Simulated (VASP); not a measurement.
# Zn (Fm-3m) in VASP: further runs

Zn is run at these levels: PBE; tasks: single point.

All numbers are computed with VASP 6.6.1; they aren't measurements. Logs are shortened: lines on timing, memory, paths and dates and some standing lists are left out, and cuts for length are marked.

**1. The cell of the first run**

It takes space group Fm-3m (No. 225, cubic). The conventional cell has a = 3.683 Å, b = 3.683 Å, c = 3.683 Å, α = 90.00°, β = 90.00°, γ = 90.00°. Within 3.4 Å of Zn (site symmetry m-3m) lie 12 Zn at 2.60 Å.

This isn't the form of Zn at room conditions, which is hcp.

**2. Single point, PBE (12.49 Å³/atom)**

File INCAR:

```
SYSTEM = Zn
PREC     = Accurate       ! precision mode
ENCUT    = 500            ! plane-wave cutoff, eV
EDIFF    = 1E-6           ! SCF threshold, eV
ISMEAR   = -1             ! smearing method
SIGMA    = 0.08           ! smearing width, eV
LREAL    = .False.        ! projectors in reciprocal space
LASPH    = .True.         ! aspherical terms in the spheres
NELM     = 120            ! most SCF steps
ALGO     = Normal         ! electronic algorithm
ISIF     = 2              ! what is computed and relaxed
LWAVE    = .False.        ! write WAVECAR
LCHARG   = .False.        ! write CHGCAR
GGA      = PE             ! functional
NBANDS   = 12             ! bands
GGA_COMPAT= .False.
```

File KPOINTS:

```
regular mesh
0
Gamma
  18 18 18
  0 0 0
```

File POSCAR:

```
Zn
1.0
    0.0000000000      1.8412934151      1.8412934151
    1.8412934151      0.0000000000      1.8412934151
    1.8412934151      1.8412934151      0.0000000000
Zn
1
Direct
    0.0000000000      0.0000000000      0.0000000000
```

Potentials or basis: VASP PAW PBE potentials, release 64 (Zn).

On the command line:

```sh
> cat potpaw_PBE.64/Zn/POTCAR > POTCAR
> mpirun -np 1 vasp_std > vasp.out
```

OUTCAR:

```text
SYSTEM = Zn
   PREC = Accurate
   ENCUT = 500
   EDIFF = 1E-6
   ISMEAR = -1
   LREAL = .False.
   LASPH = .True.
   NELM = 120
   ISIF = 2
   GGA = PE

 ion  position               nearest neighbor table
   1  0.000  0.000  0.000-

  LATTYP: Found a face centered cubic cell.
 ALAT       =     3.6825868302

  Lattice vectors:

 A1 = (   0.0000000000,   1.8412934151,   1.8412934151)
 A2 = (   1.8412934151,   0.0000000000,   1.8412934151)
 A3 = (   1.8412934151,   1.8412934151,   0.0000000000)

Analysis of symmetry for initial positions (statically):
=====================================================================
 Subroutine PRICEL returns:
 Original cell was already a primitive cell.

 Routine SETGRP: Setting up the symmetry group for a
 face centered cubic supercell.

 Subroutine GETGRP returns: Found 48 space group operations
 (whereof 48 operations were pure point group operations)
 out of a pool of 48 trial point group operations.

The static configuration has the point symmetry O_h .

Analysis of symmetry for dynamics (positions and initial velocities):
=====================================================================
 Subroutine PRICEL returns:
 Original cell was already a primitive cell.

 Routine SETGRP: Setting up the symmetry group for a
 face centered cubic supercell.

 Subroutine GETGRP returns: Found 48 space group operations
 (whereof 48 operations were pure point group operations)
 out of a pool of 48 trial point group operations.

The dynamic configuration has the point symmetry O_h .

 Subroutine INISYM returns: Found 48 space group operations
 (whereof 48 operations are pure point group operations),
 and found     1 'primitive' translations

----------------------------------------------------------------------------------------

                                     Primitive cell

  volume of cell :      12.4853

  direct lattice vectors                    reciprocal lattice vectors
     0.000000000  1.841293415  1.841293415    -0.271548247  0.271548247  0.271548247
     1.841293415  0.000000000  1.841293415     0.271548247 -0.271548247  0.271548247
     1.841293415  1.841293415  0.000000000     0.271548247  0.271548247 -0.271548247

  length of vectors
     2.603982120  2.603982120  2.603982120     0.470335361  0.470335361  0.470335361

  position of ions in fractional coordinates (direct lattice)
     0.000000000  0.000000000  0.000000000
[... 81 lines left out ...]
   NFREE  =      0    steps in history (QN), initial steepest desc. (CG)
   ISIF   =      2    stress and relaxation
   ISYM   =      2    0-nonsym 1-usesym 2-fastsym
   POTIM  = 0.5000    time-step for ionic-motion
   TEBEG  =    0.0;   TEEND  =   0.0 temperature during run
   PSTRESS=    0.0 pullay stress
   NELECT =      12.0000    total number of electrons
   NUPDOWN=      -1.0000    fix difference up-down
   EMIN   =  10.00;   EMAX   =-10.00  energy-range for DOS
   EFERMI =   0.00;   METHOD = LEGACY
   ISMEAR =    -1;   SIGMA  =   0.08  broadening in eV -4-tet -1-fermi 0-gaus
   EFERMI_NEDOS =   21; number of points for ismear=-14 and -15
   IALGO  =     38    algorithm
   IMIX   =      4    mixing-type and parameters
     AMIX     =   0.40;   BMIX     =  1.00
     AMIX_MAG =   1.60;   BMIX_MAG =  1.00
  volume/ion in A,a.u.               =      12.49        84.25
  Fermi-wavevector in a.u.,A,eV,Ry     =   1.615606  3.053054 35.513713  2.610184
  Thomas-Fermi vector in A             =   2.710327
   LORBIT       =      0    0 simple, 1 ext, 2 COOP (PROOUT), +10 PAW based schemes
   GGA     = PE    functional components
   LHFCALC =     F    Hartree Fock is set to
   AEXX    =    0.0000 exact exchange contribution
   IVDW    =     0    specifies the selected vdW correction
   LEPSILON=     F    determine dielectric tensor
   LRPA    =     F    only Hartree local field effects (RPA)
 non-spin polarized calculation
  energy-cutoff  :      500.00
  volume of cell :       12.49
 maximum number of plane-waves:       332
   NGX =  9   NGY =  9   NGZ =  9

 number of electron      11.9999992 magnetization

 Free energy of the ion-electron system (eV)
  ---------------------------------------------------
  ext. energy  EPLUGINS =         0.00000000
  ---------------------------------------------------
  free energy    TOTEN  =        -0.92903475 eV

  energy without entropy =       -0.92408046  energy(sigma->0) =       -0.92655761

 E-fermi :   4.6821     XC(G=0): -12.6371

 val. band max:        4.6189724175   @ k =  -0.3889   0.1667   0.0556
 cond. band min:       4.7075604881   @ k =   0.4444   0.0000   0.0000
 fundamental gap:      0.0885880706
 Fermi energy:         4.6820741974

 k-point     1 :       0.0000    0.0000    0.0000
  band No.  band energies     occupation
      1      -7.4218      2.00000
      2      -3.6129      2.00000
      3      -3.6129      2.00000
      4      -3.6129      2.00000
      5      -3.0672      2.00000
      6      -3.0672      2.00000
      7      25.0069      0.00000
      8      25.7422      0.00000
      9      25.7422      0.00000
     10      25.7422      0.00000
     11      28.2928      0.00000
     12      28.2928      0.00000
[... 331 lines left out ...]
 k-point    24 :      -0.2222    0.0556    0.0000
  band No.  band energies     occupation
      1      -5.5381      2.00000
      2      -3.6579      2.00000
      3      -3.4798      2.00000
      4      -3.4764      2.00000
      5      -3.0841      2.00000
      6      -2.8943      2.00000
      7      13.5389      0.00000
      8      20.5935      0.00000
      9      24.8185      0.00000
     10      25.2902      0.00000
     11      28.1268      0.00000
     12      28.9349      0.00000

 [... further k-points ...]

------------------------ aborting loop because EDIFF is reached ----------------------------------------

  FORCE on cell =-STRESS in cart. coord.  units (eV):
  Direction    XX          YY          ZZ          XY          YZ          ZX
  --------------------------------------------------------------------------------------
  -------------------------------------------------------------------------------------
  Total        1.7786568      1.7786568      1.7786568      0.0000000     -0.0000000      0.0000000
  in kB      228.2462988    228.2462988    228.2462988      0.0000000     -0.0000000      0.0000000
  external PRESSURE =     228.2462988 kB  Pullay stress =       0.0000000 kB

 VOLUME and BASIS-vectors are now :
 -----------------------------------------------------------------------------
  energy-cutoff  :      500.00
  volume of cell :       12.49
      direct lattice vectors                 reciprocal lattice vectors
     0.000000000  1.841293415  1.841293415    -0.271548247  0.271548247  0.271548247
     1.841293415  0.000000000  1.841293415     0.271548247 -0.271548247  0.271548247
     1.841293415  1.841293415  0.000000000     0.271548247  0.271548247 -0.271548247

 POSITION                                       TOTAL-FORCE (eV/Angst)
 -----------------------------------------------------------------------------------
      0.00000      0.00000      0.00000         0.000000     -0.000000     -0.000000
 -----------------------------------------------------------------------------------
    total drift:                                0.000000      0.000000      0.000000

  FREE ENERGIE OF THE ION-ELECTRON SYSTEM (eV)
  ---------------------------------------------------
  free  energy   TOTEN  =        -0.9290347537 eV

  energy  without entropy=       -0.9240804601  energy(sigma->0) =       -0.92655761
```

It took 37 s on 1 thread of Intel Xeon 8481C, shared host; peak memory 0.14 GiB.

What came out:

```
Free energy            : -0.9290 eV
Pressure               : 22.8 GPa
Band gap on the k mesh : zero (bands 6 and 7 overlap by 2.80 eV)
```

Caveat: the cell stands under pressure.

**3. Single point, PBE**

This run uses another cell than the first one, of 15.17 Å³/atom.

File INCAR:

```
ALGO = Normal
EDIFF = 1E-6
ENCUT = 500
GGA = PE
GGA_COMPAT = False
ISIF = 2
ISMEAR = -1
LASPH = True
LCHARG = False
LREAL = False
LWAVE = False
NBANDS = 12
NELM = 120
PREC = Accurate
SIGMA = 0.08
```

File KPOINTS:

```
k-points
0
Gamma
  17 17 17
```

File POSCAR:

```
Zn
1.0
    0.0000000000      1.9648212883      1.9648212883
    1.9648212883      0.0000000000      1.9648212883
    1.9648212883      1.9648212883      0.0000000000
Zn
1
Direct
    0.0000000000      0.0000000000      0.0000000000
```

Potentials or basis: VASP PAW PBE potentials, release 64 (Zn).

On the command line:

```sh
> cat potpaw_PBE.64/Zn/POTCAR > POTCAR
> mpirun -np 1 vasp_std > vasp.out
```

OUTCAR:

```text
EDIFF = 1E-6
   ENCUT = 500
   GGA = PE
   ISIF = 2
   ISMEAR = -1
   LASPH = True
   LREAL = False
   NELM = 120
   PREC = Accurate

 ion  position               nearest neighbor table
   1  0.000  0.000  0.000-

  LATTYP: Found a face centered cubic cell.
 ALAT       =     3.9296425766

  Lattice vectors:

 A1 = (   0.0000000000,   1.9648212883,   1.9648212883)
 A2 = (   1.9648212883,   0.0000000000,   1.9648212883)
 A3 = (   1.9648212883,   1.9648212883,   0.0000000000)

Analysis of symmetry for initial positions (statically):
=====================================================================
 Subroutine PRICEL returns:
 Original cell was already a primitive cell.

 Routine SETGRP: Setting up the symmetry group for a
 face centered cubic supercell.

 Subroutine GETGRP returns: Found 48 space group operations
 (whereof 48 operations were pure point group operations)
 out of a pool of 48 trial point group operations.

The static configuration has the point symmetry O_h .

Analysis of symmetry for dynamics (positions and initial velocities):
=====================================================================
 Subroutine PRICEL returns:
 Original cell was already a primitive cell.

 Routine SETGRP: Setting up the symmetry group for a
 face centered cubic supercell.

 Subroutine GETGRP returns: Found 48 space group operations
 (whereof 48 operations were pure point group operations)
 out of a pool of 48 trial point group operations.

The dynamic configuration has the point symmetry O_h .

 Subroutine INISYM returns: Found 48 space group operations
 (whereof 48 operations are pure point group operations),
 and found     1 'primitive' translations

----------------------------------------------------------------------------------------

                                     Primitive cell

  volume of cell :      15.1705

  direct lattice vectors                    reciprocal lattice vectors
     0.000000000  1.964821288  1.964821288    -0.254476070  0.254476070  0.254476070
     1.964821288  0.000000000  1.964821288     0.254476070 -0.254476070  0.254476070
     1.964821288  1.964821288  0.000000000     0.254476070  0.254476070 -0.254476070

  length of vectors
     2.778676914  2.778676914  2.778676914     0.440765483  0.440765483  0.440765483

  position of ions in fractional coordinates (direct lattice)
     0.000000000  0.000000000  0.000000000

  ion indices of the primitive-cell ions
   primitive index   ion index
                 1           1

----------------------------------------------------------------------------------------

 KPOINTS: k-points

Automatic generation of k-mesh.
 Grid dimensions read from file:
 generate k-points for:   17   17   17

 Generating k-lattice:

  Cartesian coordinates                     Fractional coordinates (reciprocal lattice)
    -0.014969181  0.014969181  0.014969181     0.058823529  0.000000000  0.000000000
     0.014969181 -0.014969181  0.014969181     0.000000000  0.058823529  0.000000000
     0.014969181  0.014969181 -0.014969181     0.000000000  0.000000000  0.058823529

  Length of vectors
     0.025927381  0.025927381  0.025927381

  Shift w.r.t. Gamma in fractional coordinates (k-lattice)
     0.000000000  0.000000000  0.000000000

 Subroutine IBZKPT returns following result:
 ===========================================

 Found    165 irreducible k-points:

 Following reciprocal coordinates:
            Coordinates               Weight
  0.000000  0.000000  0.000000      1.000000
  0.058824  0.000000  0.000000      8.000000
  0.117647  0.000000  0.000000      8.000000
  0.176471  0.000000  0.000000      8.000000
  0.235294  0.000000  0.000000      8.000000
  0.294118  0.000000  0.000000      8.000000
[... 16 lines left out ...]
 -0.176471  0.058824  0.000000     24.000000
 -0.117647  0.058824  0.000000     24.000000
 [... further k-points ...]
   k-points           NKPTS =    165   k-points in BZ     NKDIM =    165   number of bands    NBANDS=     12
   number of dos      NEDOS =    301   number of ions     NIONS =      1
   total plane-waves  NPLWV =   8000
   dimension x,y,z NGX =    20 NGY =   20 NGZ =   20
   dimension x,y,z NGXF=    40 NGYF=   40 NGZF=   40
   ions per type =               1
   NGX,Y,Z   is equivalent  to a cutoff of  11.97, 11.97, 11.97 a.u.
   NGXF,Y,Z  is equivalent  to a cutoff of  23.93, 23.93, 23.93 a.u.
 SYSTEM =  unknown system
   PREC   = accura    normal or accurate (medium, high low for compatibility)
   ISTART =      0    job   : 0-new  1-cont  2-samecut
   ICHARG =      2    charge: 1-file 2-atom 10-const
   ISPIN  =      1    spin polarized calculation?
   LNONCOLLINEAR =      F non collinear calculations
   LSORBIT =      F    spin-orbit coupling
   LASPH  =      T    aspherical Exc in radial PAW
   ENCUT  =  500.0 eV  36.75 Ry    6.06 a.u.   5.07  5.07  5.07*2*pi/ulx,y,z
   NELM   =    120;   NELMIN=  2; NELMDL= -5     # of ELM steps
   EDIFF  = 0.1E-05   stopping-criterion for ELM
   LREAL  =      F    real-space projection
   EDIFFG = 0.1E-04   stopping-criterion for IOM
   NSW    =      0    number of steps for IOM
   IBRION =     -1    ionic relax: 0-MD 1-quasi-New 2-CG
   NFREE  =      0    steps in history (QN), initial steepest desc. (CG)
   ISIF   =      2    stress and relaxation
   ISYM   =      2    0-nonsym 1-usesym 2-fastsym
   POTIM  = 0.5000    time-step for ionic-motion
   TEBEG  =    0.0;   TEEND  =   0.0 temperature during run
   PSTRESS=    0.0 pullay stress
   NELECT =      12.0000    total number of electrons
   NUPDOWN=      -1.0000    fix difference up-down
   EMIN   =  10.00;   EMAX   =-10.00  energy-range for DOS
   EFERMI =   0.00;   METHOD = LEGACY
   ISMEAR =    -1;   SIGMA  =   0.08  broadening in eV -4-tet -1-fermi 0-gaus
   EFERMI_NEDOS =   21; number of points for ismear=-14 and -15
   IALGO  =     38    algorithm
   IMIX   =      4    mixing-type and parameters
     AMIX     =   0.40;   BMIX     =  1.00
     AMIX_MAG =   1.60;   BMIX_MAG =  1.00
  volume/ion in A,a.u.               =      15.17       102.38
  Fermi-wavevector in a.u.,A,eV,Ry     =   1.514034  2.861109 31.188606  2.292298
  Thomas-Fermi vector in A             =   2.623745
   LORBIT       =      0    0 simple, 1 ext, 2 COOP (PROOUT), +10 PAW based schemes
   GGA     = PE    functional components
   LHFCALC =     F    Hartree Fock is set to
   AEXX    =    0.0000 exact exchange contribution
   IVDW    =     0    specifies the selected vdW correction
   LEPSILON=     F    determine dielectric tensor
   LRPA    =     F    only Hartree local field effects (RPA)
 non-spin polarized calculation
  energy-cutoff  :      500.00
  volume of cell :       15.17
 maximum number of plane-waves:       392
   NGX = 11   NGY = 11   NGZ = 11

 number of electron      11.9999991 magnetization

 Free energy of the ion-electron system (eV)
  ---------------------------------------------------
  ext. energy  EPLUGINS =         0.00000000
  ---------------------------------------------------
  free energy    TOTEN  =        -1.08994785 eV

  energy without entropy =       -1.08348698  energy(sigma->0) =       -1.08671741

 E-fermi :   3.0734     XC(G=0): -11.5763

 val. band max:        3.0671287258   @ k =  -0.3529   0.2941   0.1176
 cond. band min:       3.1312618397   @ k =  -0.4118   0.3529   0.0000
 fundamental gap:      0.0641331138
 Fermi energy:         3.0733546100

 k-point     1 :       0.0000    0.0000    0.0000
  band No.  band energies     occupation
      1      -7.2702      2.00000
      2      -4.5354      2.00000
      3      -4.5354      2.00000
      4      -4.5354      2.00000
      5      -4.1559      2.00000
      6      -4.1559      2.00000
      7      21.3527      0.00000
      8      21.3527      0.00000
      9      21.3527      0.00000
     10      21.9753      0.00000
     11      24.1304      0.00000
     12      24.1304      0.00000
[... 331 lines left out ...]
 k-point    24 :      -0.1176    0.0588    0.0000
  band No.  band energies     occupation
      1      -6.6230      2.00000
      2      -4.5882      2.00000
      3      -4.4718      2.00000
      4      -4.4604      2.00000
      5      -4.1988      2.00000
      6      -4.1307      2.00000
      7      15.7041      0.00000
      8      17.8403      0.00000
      9      21.5034      0.00000
     10      22.2382      0.00000
     11      25.0479      0.00000
     12      25.7011      0.00000

 [... further k-points ...]

------------------------ aborting loop because EDIFF is reached ----------------------------------------

  FORCE on cell =-STRESS in cart. coord.  units (eV):
  Direction    XX          YY          ZZ          XY          YZ          ZX
  --------------------------------------------------------------------------------------
  -------------------------------------------------------------------------------------
  Total        0.0402511      0.0402511      0.0402511      0.0000000      0.0000000     -0.0000000
  in kB        4.2509760      4.2509760      4.2509760      0.0000000      0.0000000     -0.0000000
  external PRESSURE =       4.2509760 kB  Pullay stress =       0.0000000 kB

 VOLUME and BASIS-vectors are now :
 -----------------------------------------------------------------------------
  energy-cutoff  :      500.00
  volume of cell :       15.17
      direct lattice vectors                 reciprocal lattice vectors
     0.000000000  1.964821288  1.964821288    -0.254476070  0.254476070  0.254476070
     1.964821288  0.000000000  1.964821288     0.254476070 -0.254476070  0.254476070
     1.964821288  1.964821288  0.000000000     0.254476070  0.254476070 -0.254476070

 POSITION                                       TOTAL-FORCE (eV/Angst)
 -----------------------------------------------------------------------------------
      0.00000      0.00000      0.00000         0.000000     -0.000000      0.000000
 -----------------------------------------------------------------------------------
    total drift:                                0.000000      0.000000      0.000000

  FREE ENERGIE OF THE ION-ELECTRON SYSTEM (eV)
  ---------------------------------------------------
  free  energy   TOTEN  =        -1.0899478488 eV

  energy  without entropy=       -1.0834869752  energy(sigma->0) =       -1.08671741
```

It took 11 s on 1 thread of Intel Xeon 8481C, shared host; peak memory 0.14 GiB.

What came out:

```
Free energy            : -1.0899 eV
Pressure               : 0.4 GPa
Band gap on the k mesh : zero (bands 6 and 7 overlap by 2.60 eV)
```

The gap in the log of VASP goes by the Fermi energy; the results here count the filled bands.